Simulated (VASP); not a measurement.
# LuInBr6 (P4/mmm) in VASP: single point with PBEsol

Aim: the single point of LuInBr6 with PBEsol.

All numbers are computed with VASP 6.6.1; they aren't measurements. Logs are shortened: lines on timing, memory, paths and dates and some standing lists are left out, and cuts for length are marked.

### Step 1. The cell of the first run

The structure is tetragonal, space group P4/mmm (No. 123). The conventional cell has a = 4.390 Å, b = 4.390 Å, c = 10.853 Å, α = 90.00°, β = 90.00°, γ = 90.00°. Lu (site symmetry 4/mmm) has 12 Br at 3.10 to 3.20 Å within 4.1 Å. Within 4.1 Å of Br (site symmetry 4/mmm) lie 4 In at 3.10 Å and 8 Br at 3.79 Å. Within 4.1 Å of Br (site symmetry 4/mmm) lie 4 Lu at 3.10 Å and 8 Br at 3.20 Å. Br (site symmetry 2mm) has 8 Br at 3.10 to 3.79 Å and 2 Lu at 3.20 Å and 2 In at 3.79 Å within 4.1 Å. Within 4.1 Å of In (site symmetry 4/mmm) lie 12 Br at 3.10 to 3.79 Å.

### Step 2. Single point, PBEsol

File INCAR:

```
SYSTEM = LuInBr6
  ALGO = Normal
  EDIFF = 1E-6
  ENCUT = 600
  GGA = PS
  GGA_COMPAT = .FALSE.
  ISIF = 2
  ISMEAR = -1
  LASPH = .TRUE.
  LCHARG = .FALSE.
  LREAL = .FALSE.
  LWAVE = .FALSE.
  NBANDS = 50
  NELM = 120
  PREC = Accurate
  SIGMA = 0.03
```

File KPOINTS:

```
k-points
0
G
  4 4 2
  0 0 0
```

File POSCAR:

```
LuInBr6
1.0
    4.3899817334      0.0000000000      0.0000000000
    0.0000000000      4.3899817334      0.0000000000
    0.0000000000      0.0000000000     10.8528285088
Lu Br In
1 6 1
Direct
    0.5000000000      0.5000000000      0.5000000000
    0.5000000000      0.5000000000      0.0000000000
    0.0000000000      0.0000000000      0.5000000000
    0.0000000000      0.5000000000      0.2851039844
    0.5000000000      0.0000000000      0.7148960156
    0.5000000000      0.0000000000      0.2851039844
    0.0000000000      0.5000000000      0.7148960156
    0.0000000000      0.0000000000      0.0000000000
```

Potentials or basis: VASP PAW PBE potentials, release 64 (Lu, Br, In_d).

Run with:

```bash
$ cat potpaw_PBE.64/Lu/POTCAR potpaw_PBE.64/Br/POTCAR potpaw_PBE.64/In_d/POTCAR > POTCAR
$ mpirun -np 1 vasp_std > vasp.out
```

OUTCAR:

```text
SYSTEM = LuInBr6
   EDIFF = 1E-6
   ENCUT = 600
   GGA = PS
   ISIF = 2
   ISMEAR = -1
   LASPH = .TRUE.
   LREAL = .FALSE.
   NELM = 120
   PREC = Accurate

 ion  position               nearest neighbor table
   1  0.500  0.500  0.500-   3 3.10   3 3.10   3 3.10   3 3.10   7 3.20   4 3.20   5 3.20   6 3.20
                             5 3.20   4 3.20   7 3.20   6 3.20
   2  0.500  0.500  0.000-   8 3.10   8 3.10   8 3.10   8 3.10
   3  0.000  0.000  0.500-   1 3.10   1 3.10   1 3.10   1 3.10
   4  0.000  0.500  0.285-   1 3.20   1 3.20
   5  0.500  0.000  0.715-   1 3.20   1 3.20
   6  0.500  0.000  0.285-   1 3.20   1 3.20
   7  0.000  0.500  0.715-   1 3.20   1 3.20
   8  0.000  0.000  0.000-   2 3.10   2 3.10   2 3.10   2 3.10

  LATTYP: Found a simple tetragonal cell.
 ALAT       =     4.3899817334
 C/A-ratio  =     2.4721807898

  Lattice vectors:

 A1 = (   4.3899817334,   0.0000000000,   0.0000000000)
 A2 = (   0.0000000000,   4.3899817334,   0.0000000000)
 A3 = (   0.0000000000,   0.0000000000,  10.8528285088)

Analysis of symmetry for initial positions (statically):
=====================================================================
 Subroutine PRICEL returns:
 Original cell was already a primitive cell.

 Routine SETGRP: Setting up the symmetry group for a
 simple tetragonal supercell.

 Subroutine GETGRP returns: Found 16 space group operations
 (whereof 16 operations were pure point group operations)
 out of a pool of 16 trial point group operations.

The static configuration has the point symmetry D_4h.

Analysis of symmetry for dynamics (positions and initial velocities):
=====================================================================
 Subroutine PRICEL returns:
 Original cell was already a primitive cell.

 Routine SETGRP: Setting up the symmetry group for a
 simple tetragonal supercell.

 Subroutine GETGRP returns: Found 16 space group operations
 (whereof 16 operations were pure point group operations)
 out of a pool of 16 trial point group operations.

The dynamic configuration has the point symmetry D_4h.

 Subroutine INISYM returns: Found 16 space group operations
 (whereof 16 operations are pure point group operations),
 and found     1 'primitive' translations

----------------------------------------------------------------------------------------

                                     Primitive cell

  volume of cell :     209.1551

  direct lattice vectors                    reciprocal lattice vectors
     4.389981733  0.000000000  0.000000000     0.227791381  0.000000000  0.000000000
     0.000000000  4.389981733  0.000000000     0.000000000  0.227791381  0.000000000
     0.000000000  0.000000000 10.852828509     0.000000000  0.000000000  0.092141878

  length of vectors
     4.389981733  4.389981733 10.852828509     0.227791381  0.227791381  0.092141878

  position of ions in fractional coordinates (direct lattice)
     0.500000000  0.500000000  0.500000000
     0.500000000  0.500000000  0.000000000
     0.000000000  0.000000000  0.500000000
     0.000000000  0.500000000  0.285103984
     0.500000000  0.000000000  0.714896016
     0.500000000  0.000000000  0.285103984
     0.000000000  0.500000000  0.714896016
     0.000000000  0.000000000  0.000000000

  ion indices of the primitive-cell ions
   primitive index   ion index
                 1           1
                 2           2
                 3           3
                 4           4
                 5           5
                 6           6
                 7           7
                 8           8

----------------------------------------------------------------------------------------

 KPOINTS: k-points

Automatic generation of k-mesh.
 Grid dimensions read from file:
 generate k-points for:    4    4    2

 Generating k-lattice:

  Cartesian coordinates                     Fractional coordinates (reciprocal lattice)
     0.056947845  0.000000000  0.000000000     0.250000000  0.000000000  0.000000000
     0.000000000  0.056947845  0.000000000     0.000000000  0.250000000  0.000000000
     0.000000000  0.000000000  0.046070939     0.000000000  0.000000000  0.500000000

  Length of vectors
     0.056947845  0.056947845  0.046070939

  Shift w.r.t. Gamma in fractional coordinates (k-lattice)
     0.000000000  0.000000000  0.000000000

 Subroutine IBZKPT returns following result:
 ===========================================

 Found     12 irreducible k-points:

 Following reciprocal coordinates:
            Coordinates               Weight
  0.000000  0.000000  0.000000      1.000000
  0.250000  0.000000  0.000000      4.000000
  0.500000  0.000000  0.000000      2.000000
  0.250000  0.250000  0.000000      4.000000
  0.500000  0.250000  0.000000      4.000000
  0.500000  0.500000  0.000000      1.000000
  0.000000  0.000000  0.500000      1.000000
  0.250000  0.000000  0.500000      4.000000
  0.500000  0.000000  0.500000      2.000000
  0.250000  0.250000  0.500000      4.000000
  0.500000  0.250000  0.500000      4.000000
  0.500000  0.500000  0.500000      1.000000
   k-points           NKPTS =     12   k-points in BZ     NKDIM =     12   number of bands    NBANDS=     50
   number of dos      NEDOS =    301   number of ions     NIONS =      8
   total plane-waves  NPLWV = 116640
   dimension x,y,z NGX =    36 NGY =   36 NGZ =   90
   dimension x,y,z NGXF=    72 NGYF=   72 NGZF=  180
   ions per type =               1   6   1
   NGX,Y,Z   is equivalent  to a cutoff of  13.63, 13.63, 13.79 a.u.
   NGXF,Y,Z  is equivalent  to a cutoff of  27.27, 27.27, 27.57 a.u.
 SYSTEM =  LuInBr6
   PREC   = accura    normal or accurate (medium, high low for compatibility)
   ISTART =      0    job   : 0-new  1-cont  2-samecut
   ICHARG =      2    charge: 1-file 2-atom 10-const
   ISPIN  =      1    spin polarized calculation?
   LNONCOLLINEAR =      F non collinear calculations
   LSORBIT =      F    spin-orbit coupling
   LASPH  =      T    aspherical Exc in radial PAW
   ENCUT  =  600.0 eV  44.10 Ry    6.64 a.u.   8.77  8.77 21.68*2*pi/ulx,y,z
   NELM   =    120;   NELMIN=  2; NELMDL= -5     # of ELM steps
   EDIFF  = 0.1E-05   stopping-criterion for ELM
   LREAL  =      F    real-space projection
   EDIFFG = 0.1E-04   stopping-criterion for IOM
   NSW    =      0    number of steps for IOM
   IBRION =     -1    ionic relax: 0-MD 1-quasi-New 2-CG
   NFREE  =      0    steps in history (QN), initial steepest desc. (CG)
   ISIF   =      2    stress and relaxation
   ISYM   =      2    0-nonsym 1-usesym 2-fastsym
   POTIM  = 0.5000    time-step for ionic-motion
   TEBEG  =    0.0;   TEEND  =   0.0 temperature during run
   PSTRESS=    0.0 pullay stress
   NELECT =      80.0000    total number of electrons
   NUPDOWN=      -1.0000    fix difference up-down
   EMIN   =  10.00;   EMAX   =-10.00  energy-range for DOS
   EFERMI =   0.00;   METHOD = LEGACY
   ISMEAR =    -1;   SIGMA  =   0.03  broadening in eV -4-tet -1-fermi 0-gaus
   EFERMI_NEDOS =   21; number of points for ismear=-14 and -15
   IALGO  =     38    algorithm
   IMIX   =      4    mixing-type and parameters
     AMIX     =   0.40;   BMIX     =  1.00
     AMIX_MAG =   1.60;   BMIX_MAG =  1.00
  volume/ion in A,a.u.               =      26.14       176.43
  Fermi-wavevector in a.u.,A,eV,Ry     =   1.188362  2.245678 19.214201  1.412204
  Thomas-Fermi vector in A             =   2.324493
   LORBIT       =      0    0 simple, 1 ext, 2 COOP (PROOUT), +10 PAW based schemes
   GGA     = PS    functional components
   LHFCALC =     F    Hartree Fock is set to
   AEXX    =    0.0000 exact exchange contribution
   IVDW    =     0    specifies the selected vdW correction
   LEPSILON=     F    determine dielectric tensor
   LRPA    =     F    only Hartree local field effects (RPA)
 non-spin polarized calculation
  energy-cutoff  :      600.00
  volume of cell :      209.16
 maximum number of plane-waves:      7036
 NGX is ok and might be reduce to    36

 number of electron      80.0000016 magnetization

 Free energy of the ion-electron system (eV)
  ---------------------------------------------------
  ext. energy  EPLUGINS =         0.00000000
  ---------------------------------------------------
  free energy    TOTEN  =       -24.04983481 eV

  energy without entropy =      -24.03879745  energy(sigma->0) =      -24.04431613

 E-fermi :   2.8469     XC(G=0):  -9.7435

 val. band max:        2.7656708570   @ k =   0.2500   0.2500   0.0000
 cond. band min:       2.8837267285   @ k =   0.0000   0.0000   0.0000
 fundamental gap:      0.1180558715
 Fermi energy:         2.8469158309

 k-point     1 :       0.0000    0.0000    0.0000
  band No.  band energies     occupation
      1     -54.5743      2.00000
      2     -25.1626      2.00000
      3     -25.1626      2.00000
      4     -25.1008      2.00000
      5     -13.0472      2.00000
      6     -12.4793      2.00000
[... 42 lines left out ...]
     49       8.4242      0.00000
     50       9.2522      0.00000

 k-point     2 :       0.2500    0.0000    0.0000
  band No.  band energies     occupation
      1     -54.5742      2.00000
      2     -25.1746      2.00000
      3     -25.1613      2.00000
      4     -25.0993      2.00000
      5     -12.7892      2.00000
      6     -12.2527      2.00000
[... 42 lines left out ...]
     49       7.3934      0.00000
     50       7.9573      0.00000

 k-point     3 :       0.5000    0.0000    0.0000
  band No.  band energies     occupation
      1     -54.5741      2.00000
      2     -25.1866      2.00000
      3     -25.1600      2.00000
      4     -25.0977      2.00000
      5     -12.3458      2.00000
      6     -11.7409      2.00000
[... 466 lines left out ...]
     49       7.4187      0.00000
     50       8.4092      0.00000

 k-point    12 :       0.5000    0.5000    0.5000
  band No.  band energies     occupation
      1     -54.5739      2.00000
      2     -25.1816      2.00000
      3     -25.1816      2.00000
      4     -25.0948      2.00000
      5     -11.9805      2.00000
      6     -11.5809      2.00000
[... 42 lines left out ...]
     49       8.8290      0.00000
     50       9.2076      0.00000

------------------------ aborting loop because EDIFF is reached ----------------------------------------

  FORCE on cell =-STRESS in cart. coord.  units (eV):
  Direction    XX          YY          ZZ          XY          YZ          ZX
  --------------------------------------------------------------------------------------
  -------------------------------------------------------------------------------------
  Total        0.0698289      0.0698289      0.1019568      0.0000000      0.0000000      0.0000000
  in kB        0.5349059      0.5349059      0.7810136      0.0000000      0.0000000      0.0000000
  external PRESSURE =       0.6169418 kB  Pullay stress =       0.0000000 kB

 VOLUME and BASIS-vectors are now :
 -----------------------------------------------------------------------------
  energy-cutoff  :      600.00
  volume of cell :      209.16
      direct lattice vectors                 reciprocal lattice vectors
     4.389981733  0.000000000  0.000000000     0.227791381  0.000000000  0.000000000
     0.000000000  4.389981733  0.000000000     0.000000000  0.227791381  0.000000000
     0.000000000  0.000000000 10.852828509     0.000000000  0.000000000  0.092141878

 POSITION                                       TOTAL-FORCE (eV/Angst)
 -----------------------------------------------------------------------------------
      2.19499      2.19499      5.42641         0.000000     -0.000000      0.000000
      2.19499      2.19499      0.00000         0.000000     -0.000000      0.000000
      0.00000      0.00000      5.42641         0.000000     -0.000000      0.000000
      0.00000      2.19499      3.09418         0.000000      0.000000     -0.013875
      2.19499      0.00000      7.75864         0.000000     -0.000000      0.013875
      2.19499      0.00000      3.09418         0.000000     -0.000000     -0.013875
      0.00000      2.19499      7.75864        -0.000000     -0.000000      0.013875
      0.00000      0.00000      0.00000         0.000000     -0.000000      0.000000
 -----------------------------------------------------------------------------------
    total drift:                                0.000000      0.000000      0.000000

  FREE ENERGIE OF THE ION-ELECTRON SYSTEM (eV)
  ---------------------------------------------------
  free  energy   TOTEN  =       -24.0498348092 eV

  energy  without entropy=      -24.0387974511  energy(sigma->0) =      -24.04431613
```

It took 2.9 min on 1 thread of Intel Xeon Platinum 8259CL at 2.50GHz (Skylake/Cascade Lake), shared host; peak memory 0.43 GiB.

What came out:

```
Free energy            : -24.0498 eV
Pressure               : 0.1 GPa
Largest force          : 0.014 eV/Å
Band gap on the k mesh : zero (bands 40 and 41 overlap by 0.81 eV)
```

Forces in eV/Å, atoms in the order of the input:
```
Lu   0.000  0.000  0.000
Br   0.000  0.000  0.000
Br   0.000  0.000  0.000
Br   0.000  0.000 -0.014
Br   0.000  0.000  0.014
Br   0.000  0.000 -0.014
Br   0.000  0.000  0.014
In   0.000  0.000  0.000
```

Caveat: the PAW data sets were made with another functional, which shifts forces and pressure a little; spin-orbit coupling is left out, which moves the levels of the heavy elements.

The gap in the log of VASP goes by the Fermi energy; the results here count the filled bands.